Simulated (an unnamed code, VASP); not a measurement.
**Two plane-wave programs on Si7Ni8**

```
Si Ni
1.0
    -6.09122    0.02912    0.01565
    -3.04907    3.08139   -4.77725
    -3.01802   -3.07216   -4.79101
Si Ni
7 8
Direct
  0.69956 0.35778 0.79746
  0.14491 0.32020 0.83380
  0.66311 0.80234 0.35276
  0.18421 0.84224 0.31301
  0.56064 0.40734 0.43126
  0.06574 0.90248 0.93576
  0.58820 0.93297 0.90962
  0.42924 0.58919 0.06779
  0.90747 0.55955 0.10318
  0.39553 0.07181 0.59005
  0.93525 0.10663 0.56201
  0.84060 0.70220 0.65800
  0.30451 0.65502 0.68733
  0.80983 0.15064 0.19199
  0.35662 0.18528 0.14008
```

Alike in both runs: task single point; functional PBE; k mesh 7 × 7 × 7; occupations gaussian, width 0.1 eV; no spin polarisation.

|  | VASP | unnamed code |
| --- | --- | --- |
| version | VASP 6.6.1 | unnamed code |
| potentials or method | VASP PAW PBE potentials, release 64 (Si, Ni) | scalar-relativistic, plane waves, PAW |
| plane-wave cutoff (eV) | 520 | 420 |
| valence electrons in the cell | 108 | 172 |

The unnamed code gave:

| Item | Value |
| --- | --- |
| gap on the k mesh at the Fermi level (eV) | none |
| pressure (GPa) | 0.1 |
| traceless stress, the component that is largest in VASP (GPa) | -0.23 |
| rms of the force components (eV/Å) | 0.031 |

Q: Estimate VASP's values.

A: gap on the k mesh at the Fermi level (eV): none; pressure (GPa): 0.2; traceless stress, the component that is largest in VASP (GPa): -0.25; rms of the force components (eV/Å): 0.033.

Atom by atom the forces differ by 0.006 eV/Å (rms over components). A gap of «none» marks a metal or a gap that the smearing closes. VASP's potentials hold 108 valence electrons a cell and the unnamed code's 172, so a difference there can come from the potentials and not from the codes.

How long it took:

- unnamed code: 129 s of wall time on 4 threads of an Arm Neoverse V2, started by `dft run input.yaml --threads 4 --pin off --max-ram 9216MiB --backend cpu --events-out ev --progress --plain --runs-dir out`.

Each run was timed once on a shared host, so it is rough. A run may also have computed things that aren't shown. The unnamed code was a development build.
